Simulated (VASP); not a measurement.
**ThGeRh: single point with PBEsol**

Crystal: ThGeRh.

```xyz
3
Lattice="4.3857 0.0000 0.0000 -2.1928 3.7981 0.0000 0.0000 0.0000 3.6957" Properties=species:S:1:pos:R:3 pbc="T T T"
Th    0.0000    0.0000    0.0000
Rh    2.1928    1.2660    1.8478
Ge    0.0000    2.5321    1.8478
```

| Item | Value |
| --- | --- |
| Program | VASP 6.6.1 |
| Task | single point |
| Functional | PBEsol |
| Potentials or basis | VASP PAW PBE potentials, release 64 (Th, Rh_pv, Ge_d) |
| Cutoff | 520 eV |
| k mesh | 8 × 8 × 8 |
| Occupations | gaussian, width 0.05 eV |
| Spin | no spin polarisation |
| Dipole correction | no |
| Further INCAR settings | ALGO = Fast; EDIFF = 1e-06; NBANDS = 28 |

| Item | Value |
| --- | --- |
| Pressure | -0.8 GPa |
| Band gap on the k mesh | zero (an odd number of electrons rules out a gap without spin polarisation) |

Stress tensor (GPa, compression positive):
```
-0.79  0.00  0.00
 0.00 -0.79  0.00
 0.00  0.00 -0.71
```

Levels at points of the mesh, in eV from the Fermi level:
| k point | band 18 | band 19 | band 20 | band 21 | band 22 | band 23 |
| --- | --- | --- | --- | --- | --- | --- |
| (0.00, 0.00, 0.00) | -2.11 | -0.55 | -0.20 | -0.20 | 0.90 | 2.30 |
| (0.50, 0.00, 0.00) | -2.31 | -2.24 | -0.12 | 0.71 | 1.00 | 2.41 |
| (0.00, 0.00, 0.50) | -2.82 | -0.94 | 0.92 | 0.92 | 1.44 | 2.48 |
| (0.50, 0.00, 0.50) | -2.08 | -1.51 | -0.74 | -0.63 | 0.49 | 2.35 |

Run time: 6.2 min on 1 thread of AMD EPYC 7R13 Processor (Zen 3) (shared host), peak memory 0.24 GiB.

Caveat: the PAW data sets were made with another functional, which shifts forces and pressure a little; spin-orbit coupling is left out, which moves the levels of the heavy elements.
